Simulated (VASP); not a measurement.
Wanted: the native input for a VASP 6.6.1 run.

| Property | Result |
| --- | --- |
| Task | single point |
| Functional | PBE |
| Potentials or basis | VASP PAW PBE potentials, release 64 (Ag) |
| Cutoff | 400 eV |
| k mesh | 12 × 12 × 1 |
| Occupations | fermi-dirac, width 0.08 eV |
| Spin | no spin polarisation |
| Dipole correction | yes |
| Further INCAR settings | ALGO = Normal; EDIFF = 1e-06; NBANDS = 36; NELMDL = -8 |

The structure of Ag lies in POSCAR:

```
Ag
1.0
    3.3024347713      0.0000000000      0.0000000000
    0.0000000000      3.3024347713      0.0000000000
    0.0000000000      0.0000000000     22.6049000000
Ag
5
Direct
    0.0000000000      0.0000000000      0.3570152182
    0.5000000000      0.5000000000      0.4274715942
    0.0000000000      0.0000000000      0.4999999999
    0.5000000000      0.5000000000      0.5725284060
    0.0000000000      0.0000000000      0.6429847818
```

One way to write it, as run:

INCAR

```
SYSTEM = Ag
ALGO = Normal
DIPOL = 0.5 0.5 0.500
EDIFF = 1E-6
ENCUT = 400
GGA = PE
GGA_COMPAT = .FALSE.
IDIPOL = 3
ISIF = 2
ISMEAR = -1
LASPH = .TRUE.
LCHARG = .FALSE.
LDIPOL = .TRUE.
LREAL = .FALSE.
LWAVE = .FALSE.
NBANDS = 36
NELM = 120
NELMDL = -8
PREC = Accurate
SIGMA = 0.08
```

KPOINTS

```
k-points
0
G
  12 12 1
  0 0 0
```

Potentials or basis: VASP PAW PBE potentials, release 64 (Ag).

Command:

```bash
$ cat potpaw_PBE.64/Ag/POTCAR > POTCAR
$ mpirun -np 1 vasp_std > vasp.out
```

Results of the run:

```yaml
Largest_force: 0.006 eV/Å
Band_gap_on_the_k_mesh: zero (an odd number of electrons rules out a gap without spin polarisation)
```

Wall time 5.1 min on 1 thread of Intel(R) Xeon(R) Processor (Emerald Rapids), on a shared host, peak memory 0.34 GiB.
